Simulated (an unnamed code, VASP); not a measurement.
## SiC in VASP and in the unnamed code

```xyz
4
Lattice="3.0566 0.0000 0.0000 -1.5283 2.6471 0.0000 0.0000 0.0000 5.0164" Properties=species:S:1:pos:R:3 pbc="T T T"
Si    0.0000    1.7647    0.0231
Si    1.5283    0.8824    2.5313
C     0.0000    1.7647    1.9082
C     1.5283    0.8824    4.4165
```

Alike in both runs: functional LDA; k mesh 12 × 12 × 6; occupations fermi-dirac, width 0.02 eV; no spin polarisation.

The unnamed code relaxed the structure, and its values are those at the end. VASP's run is a single point on that final structure, the one shown.

```csv
,VASP,unnamed code
version,VASP 6.6.1,unnamed code
potentials or method,"VASP PAW LDA potentials, release 64 (Si, C), cutoff 520 eV",PAW plane waves
valence electrons in the cell,16,16
```

|  | VASP | unnamed code | unnamed code less VASP |
| --- | --- | --- | --- |
| gap on the k mesh at the Fermi level (eV) | 2.12 | 2.13 | +0.015 |
| pressure (GPa) | 0.4 | 0.0 | -0.40 |

LDA's correlation is that of Perdew and Zunger in VASP and of Perdew and Wang (1992) in the unnamed code.

Run times:

|  | VASP | unnamed code |
| --- | --- | --- |
| wall time | not given | 16 s |
| run on | 1 core | 2 threads |
| processor | AMD EPYC 7R43 (Zen 3) | Arm Neoverse V1 |
| launch command | `mpirun -np 1 vasp_std > vasp.out` | `dft run input.yaml --threads 2 --pin off --max-ram 5632MiB --backend cpu --events-out ev --progress --plain --runs-dir out` |

Each run was timed once on a host shared with other jobs, which can slow it. The unnamed code's time covers its whole relaxation, of 6 steps. The unnamed code was a development build.
